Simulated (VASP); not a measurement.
Na7W:

```
Na W
1.0
     0.00000    4.22881    4.22881
     4.22881    0.00000    4.22881
     4.22881    4.22881    0.00000
Na W
7 1
Direct
  0.50000 0.50000 0.50000
  0.50000 0.00000 0.00000
  0.50000 0.00000 0.50000
  0.00000 0.50000 0.50000
  0.00000 0.50000 0.00000
  0.50000 0.50000 0.00000
  0.00000 0.00000 0.50000
  0.00000 0.00000 0.00000
```

The cell was generated, and may not be a known phase.

* Program: VASP 6.6.1
* Task: relaxation of cell and atoms
* Functional: PBE
* Potentials or basis: VASP PAW PBE potentials, release 64 (Na_pv, W_sv)
* Cutoff: 600 eV
* k mesh: 4 × 4 × 4
* Occupations: gaussian, width 0.1 eV
* Spin: no spin polarisation

At the start: pressure 14.4 GPa; volume 18.91 Å³/atom.

Q: Where does the relaxation end?

A: Over 4 steps the energy falls by 306.3 meV/atom and the volume is 28.16 Å³/atom (+49.0 %); space group Fm-3m (No. 225, to 0.1 Å) before and after.

The path:
| step | energy change (eV) | largest force (eV/Å) | pressure (GPa) | volume (Å³) |
| --- | --- | --- | --- | --- |
| 1 | 0.0000 | 0.0000 | 14.39 | 151.25 |
| 2 | -2.0759 | 0.0000 | 3.84 | 191.56 |
| 3 | -2.4114 | 0.0000 | 1.04 | 214.67 |
| 4 | -2.4502 | 0.0000 | 0.16 | 225.28 |

Final structure:
```xyz
8
Lattice="0.0000 4.8295 4.8295 4.8295 0.0000 4.8295 4.8295 4.8295 0.0000" Properties=species:S:1:pos:R:3 pbc="T T T"
Na    4.8295    4.8295    4.8295
Na    4.8295    7.2442    2.4147
Na    7.2442    4.8295    7.2442
Na    4.8295    7.2442    7.2442
Na    2.4147    4.8295    7.2442
Na    7.2442    7.2442    4.8295
Na    7.2442    7.2442    9.6590
W     4.8295    4.8295    9.6590
```

Caveat: the volume moved by over 15 % at a fixed basis, so the end points are rough.

The PBE cell relaxation behind this (8 atoms in its input) needed 3.2 min (wall time) on one MPI rank of Intel Xeon 8481C. Launch command: `mpirun -np 1 vasp_std > vasp.out`. The host was shared, so the time is rough.
